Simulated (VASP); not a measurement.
# Dy (P6_3/mmc) in VASP: single point with PBE

Aim: the single point of Dy with PBE.

Everything below comes from runs of VASP 6.6.1. Logs are shortened: lines on timing, memory, paths and dates and some standing lists are left out, and cuts for length are marked.

## 1. The cell of the first run

Symmetry: P6_3/mmc, No. 194, hexagonal system. Conventional cell: a = 3.590 Å, b = 3.590 Å, c = 5.650 Å, α = 90.00°, β = 90.00°, γ = 120.00°. Within 4.6 Å of Dy (site symmetry -6m2) lie 12 Dy at 3.50 to 3.59 Å.

## 2. Single point, PBE, collinear spin, ferromagnetic start

Input file INCAR:

```
SYSTEM = Dy
PREC = Accurate
ENCUT = 600
EDIFF = 1E-6
ISMEAR = -1
SIGMA = 0.05
LREAL = .False.
LASPH = .True.
NELM = 200
ALGO = Normal
ISIF = 2
LWAVE = .False.
LCHARG = .False.
ISPIN = 2
MAGMOM = 5 5
LORBIT = 11
LMAXMIX = 6
GGA = PE
NBANDS = 31
GGA_COMPAT = .False.
```

Input file KPOINTS:

```
regular mesh
0
Gamma
  6 6 4
  0 0 0
```

Input file POSCAR:

```
Dy
1.0
    3.5900000000      0.0000000000      0.0000000000
   -1.7950000000      3.1090312000      0.0000000000
    0.0000000000      0.0000000000      5.6500000000
Dy
2
Direct
    0.3333333330      0.6666666670      0.2500000000
    0.6666666670      0.3333333330      0.7500000000
```

Potentials or basis: VASP PAW PBE potentials, release 64 (Dy).

Command:

```console
> cat potpaw_PBE.64/Dy/POTCAR > POTCAR
> mpirun -np 1 vasp_std > vasp.out
```

OUTCAR:

```text
SYSTEM = Dy
   PREC = Accurate
   ENCUT = 600
   EDIFF = 1E-6
   ISMEAR = -1
   LREAL = .False.
   LASPH = .True.
   NELM = 200
   ISIF = 2
   ISPIN = 2
   LORBIT = 11
   GGA = PE

 ion  position               nearest neighbor table
   1  0.333  0.667  0.250-   2 3.50   2 3.50   2 3.50   2 3.50   2 3.50   2 3.50
   2  0.667  0.333  0.750-   1 3.50   1 3.50   1 3.50   1 3.50   1 3.50   1 3.50

  LATTYP: Found a hexagonal cell.
 ALAT       =     3.5900000000
 C/A-ratio  =     1.5738161560

  Lattice vectors:

 A1 = (   3.5900000000,   0.0000000000,   0.0000000000)
 A2 = (  -1.7950000000,   3.1090312000,   0.0000000000)
 A3 = (   0.0000000000,   0.0000000000,   5.6500000000)

Analysis of symmetry for initial positions (statically):
=====================================================================
 Subroutine PRICEL returns:
 Original cell was already a primitive cell.

 Routine SETGRP: Setting up the symmetry group for a
 hexagonal supercell.

 Subroutine GETGRP returns: Found 24 space group operations
 (whereof 12 operations were pure point group operations)
 out of a pool of 24 trial point group operations.

The static configuration has the point symmetry D_3d.
 The point group associated with its full space group is D_6h.

Analysis of symmetry for dynamics (positions and initial velocities):
=====================================================================
 Subroutine PRICEL returns:
 Original cell was already a primitive cell.

 Routine SETGRP: Setting up the symmetry group for a
 hexagonal supercell.

 Subroutine GETGRP returns: Found 24 space group operations
 (whereof 12 operations were pure point group operations)
 out of a pool of 24 trial point group operations.

The dynamic configuration has the point symmetry D_3d.
 The point group associated with its full space group is D_6h.

Analysis of structural, dynamic, and magnetic symmetry:
=====================================================================
 Subroutine PRICEL returns:
 Original cell was already a primitive cell.

 Routine SETGRP: Setting up the symmetry group for a
 hexagonal supercell.

 Subroutine GETGRP returns: Found 24 space group operations
 (whereof 12 operations were pure point group operations)
 out of a pool of 24 trial point group operations.

The overall configuration has the point symmetry D_3d.
 The point group associated with its full space group is D_6h.

 Subroutine INISYM returns: Found 24 space group operations
 (whereof 12 operations are pure point group operations),
 and found     1 'primitive' translations

----------------------------------------------------------------------------------------

                                     Primitive cell

  volume of cell :      63.0620

  direct lattice vectors                    reciprocal lattice vectors
     3.590000000  0.000000000  0.000000000     0.278551532  0.160821802  0.000000000
    -1.795000000  3.109031200  0.000000000     0.000000000  0.321643604  0.000000000
     0.000000000  0.000000000  5.650000000     0.000000000  0.000000000  0.176991150

  length of vectors
     3.590000000  3.590000000  5.650000000     0.321643604  0.321643604  0.176991150

  position of ions in fractional coordinates (direct lattice)
     0.333333333  0.666666667  0.250000000
     0.666666667  0.333333333  0.750000000

  ion indices of the primitive-cell ions
   primitive index   ion index
                 1           1
                 2           2

----------------------------------------------------------------------------------------

 KPOINTS: regular mesh

Automatic generation of k-mesh.
 Grid dimensions read from file:
 generate k-points for:    6    6    4

 Generating k-lattice:

  Cartesian coordinates                     Fractional coordinates (reciprocal lattice)
     0.046425255  0.026803634  0.000000000     0.166666667 -0.000000000  0.000000000
     0.000000000  0.053607267  0.000000000     0.000000000  0.166666667  0.000000000
     0.000000000  0.000000000  0.044247788     0.000000000  0.000000000  0.250000000

  Length of vectors
     0.053607267  0.053607267  0.044247788

  Shift w.r.t. Gamma in fractional coordinates (k-lattice)
     0.000000000  0.000000000  0.000000000

 Subroutine IBZKPT returns following result:
 ===========================================

 Found     21 irreducible k-points:

 Following reciprocal coordinates:
            Coordinates               Weight
  0.000000  0.000000  0.000000      1.000000
  0.166667  0.000000  0.000000      6.000000
  0.333333  0.000000  0.000000      6.000000
  0.500000  0.000000  0.000000      3.000000
  0.166667  0.166667  0.000000      6.000000
  0.333333  0.166667  0.000000     12.000000
[... 13 lines left out ...]
  0.333333  0.166667  0.500000     12.000000
  0.333333  0.333333  0.500000      2.000000
   k-points           NKPTS =     21   k-points in BZ     NKDIM =     21   number of bands    NBANDS=     31
   number of dos      NEDOS =    301   number of ions     NIONS =      2
   total plane-waves  NPLWV =  43200
   dimension x,y,z NGX =    30 NGY =   30 NGZ =   48
   dimension x,y,z NGXF=    60 NGYF=   60 NGZF=   96
   ions per type =               2
   NGX,Y,Z   is equivalent  to a cutoff of  13.89, 13.89, 14.12 a.u.
   NGXF,Y,Z  is equivalent  to a cutoff of  27.78, 27.78, 28.25 a.u.
 SYSTEM =  Dy
   PREC   = accura    normal or accurate (medium, high low for compatibility)
   ISTART =      0    job   : 0-new  1-cont  2-samecut
   ICHARG =      2    charge: 1-file 2-atom 10-const
   ISPIN  =      2    spin polarized calculation?
   LNONCOLLINEAR =      F non collinear calculations
   LSORBIT =      F    spin-orbit coupling
   LASPH  =      T    aspherical Exc in radial PAW
   ENCUT  =  600.0 eV  44.10 Ry    6.64 a.u.   7.17  7.17 11.28*2*pi/ulx,y,z
   NELM   =    200;   NELMIN=  2; NELMDL= -5     # of ELM steps
   EDIFF  = 0.1E-05   stopping-criterion for ELM
   LREAL  =      F    real-space projection
   EDIFFG = 0.1E-04   stopping-criterion for IOM
   NSW    =      0    number of steps for IOM
   IBRION =     -1    ionic relax: 0-MD 1-quasi-New 2-CG
   NFREE  =      0    steps in history (QN), initial steepest desc. (CG)
   ISIF   =      2    stress and relaxation
   ISYM   =      2    0-nonsym 1-usesym 2-fastsym
   POTIM  = 0.5000    time-step for ionic-motion
   TEBEG  =    0.0;   TEEND  =   0.0 temperature during run
   PSTRESS=    0.0 pullay stress
   NELECT =      40.0000    total number of electrons
   NUPDOWN=      -1.0000    fix difference up-down
   EMIN   =  10.00;   EMAX   =-10.00  energy-range for DOS
   EFERMI =   0.00;   METHOD = LEGACY
   ISMEAR =    -1;   SIGMA  =   0.05  broadening in eV -4-tet -1-fermi 0-gaus
   EFERMI_NEDOS =   21; number of points for ismear=-14 and -15
   IALGO  =     38    algorithm
   IMIX   =      4    mixing-type and parameters
     AMIX     =   0.40;   BMIX     =  1.00
     AMIX_MAG =   1.60;   BMIX_MAG =  1.00
  volume/ion in A,a.u.               =      31.53       212.78
  Fermi-wavevector in a.u.,A,eV,Ry     =   1.406605  2.658098 26.919640  1.978538
  Thomas-Fermi vector in A             =   2.528948
   LORBIT       =     11    0 simple, 1 ext, 2 COOP (PROOUT), +10 PAW based schemes
   GGA     = PE    functional components
   LHFCALC =     F    Hartree Fock is set to
   AEXX    =    0.0000 exact exchange contribution
   IVDW    =     0    specifies the selected vdW correction
   LEPSILON=     F    determine dielectric tensor
   LRPA    =     F    only Hartree local field effects (RPA)
 spin polarized calculation
  energy-cutoff  :      600.00
  volume of cell :       63.06
 maximum number of plane-waves:      2130
 NGX is ok and might be reduce to    30

 number of electron      40.0000007 magnetization      11.6495498

 number of electron      40.0000006 magnetization       9.5597096

 Free energy of the ion-electron system (eV)
  ---------------------------------------------------
  ext. energy  EPLUGINS =         0.00000000
  ---------------------------------------------------
  free energy    TOTEN  =       -15.77448533 eV

  energy without entropy =      -15.67999013  energy(sigma->0) =      -15.72723773

 E-fermi :   2.7698     XC(G=0): -10.1512

 val. band max:        2.7668708339   @ k =   0.3333   0.0000   0.5000
 cond. band min:       2.7717434173   @ k =   0.3333   0.0000   0.2500
 fundamental gap:      0.0048725834
 Fermi energy:         2.7697966708

 spin component 1

 k-point     1 :       0.0000    0.0000    0.0000
  band No.  band energies     occupation
      1     -44.3410      1.00000
      2     -44.2745      1.00000
      3     -20.6541      1.00000
      4     -19.9068      1.00000
      5     -19.8837      1.00000
      6     -19.8837      1.00000
[... 23 lines left out ...]
     30       5.5176      0.00000
     31       5.9421      0.00000
[... 648 lines left out ...]
  band No.  band energies     occupation
      1     -44.2719      1.00000
      2     -44.2719      1.00000
      3     -20.4119      1.00000
      4     -20.4119      1.00000
      5     -20.1574      1.00000
      6     -20.1574      1.00000
[... 23 lines left out ...]
     30       5.9529      0.00000
     31       8.0288      0.00000
 Fermi energy:         2.7697966708

 spin component 2

 k-point     1 :       0.0000    0.0000    0.0000
  band No.  band energies     occupation
      1     -42.2609      1.00000
      2     -42.1830      1.00000
      3     -19.1769      1.00000
      4     -18.3977      1.00000
      5     -18.3977      1.00000
      6     -18.3170      1.00000
[... 23 lines left out ...]
     30       6.0985      0.00000
     31       6.6656      0.00000
[... 649 lines left out ...]
      1     -42.1794      1.00000
      2     -42.1794      1.00000
      3     -18.9523      1.00000
      4     -18.9523      1.00000
      5     -18.7188      1.00000
      6     -18.7188      1.00000
[... 23 lines left out ...]
     30       6.5797      0.00000
     31       8.7000      0.00000

------------------------ aborting loop because EDIFF is reached ----------------------------------------

  FORCE on cell =-STRESS in cart. coord.  units (eV):
  Direction    XX          YY          ZZ          XY          YZ          ZX
  --------------------------------------------------------------------------------------
  -------------------------------------------------------------------------------------
  Total        0.8170543      0.8170543      1.3481301      0.0000000      0.0000000      0.0000000
  in kB       20.7583830     20.7583830     34.2510916      0.0000000      0.0000000      0.0000000
  external PRESSURE =      25.2559525 kB  Pullay stress =       0.0000000 kB

 VOLUME and BASIS-vectors are now :
 -----------------------------------------------------------------------------
  energy-cutoff  :      600.00
  volume of cell :       63.06
      direct lattice vectors                 reciprocal lattice vectors
     3.590000000  0.000000000  0.000000000     0.278551532  0.160821802  0.000000000
    -1.795000000  3.109031200  0.000000000     0.000000000  0.321643604  0.000000000
     0.000000000  0.000000000  5.650000000     0.000000000  0.000000000  0.176991150

 POSITION                                       TOTAL-FORCE (eV/Angst)
 -----------------------------------------------------------------------------------
     -0.00000      2.07269      1.41250        -0.000000      0.000000      0.000000
      1.79500      1.03634      4.23750         0.000000     -0.000000      0.000000
 -----------------------------------------------------------------------------------
    total drift:                               -0.000002      0.000001     -0.000000

  FREE ENERGIE OF THE ION-ELECTRON SYSTEM (eV)
  ---------------------------------------------------
  free  energy   TOTEN  =       -15.7744853259 eV

  energy  without entropy=      -15.6799901312  energy(sigma->0) =      -15.72723773

 total charge

# of ion       s       p       d       f       tot
--------------------------------------------------
    1        2.168   5.808   0.530   9.260  17.765
    2        2.168   5.808   0.530   9.260  17.765
--------------------------------------------------
tot          4.336  11.615   1.059  18.520  35.530

 magnetization (x)

# of ion       s       p       d       f       tot
--------------------------------------------------
    1        0.010  -0.048   0.071   4.587   4.619
    2        0.010  -0.048   0.071   4.587   4.619
--------------------------------------------------
tot          0.019  -0.096   0.142   9.174   9.239
```

It took 5 min on 1 thread of Intel Xeon 8481C, shared host; peak memory 0.29 GiB.

Results:

```
Free energy                                           : -15.7745 eV
Pressure                                              : 2.5 GPa
Net moment                                            : 9.56 μB per cell
Site moments                                          : Dy +4.62 μB
Valence electrons inside the program's atomic spheres : Dy 17.77
```

Stress tensor (GPa, compression positive):
```
2.08 0.00 0.00
0.00 2.08 0.00
0.00 0.00 3.43
```

Caveat: the magnetic or orbital state may not be the lowest; spin-orbit coupling is left out, which moves the levels of the heavy elements; semilocal functionals describe open f shells poorly, which spoils levels, moments and volumes. The state reached can hang on the start; a lower one may exist.
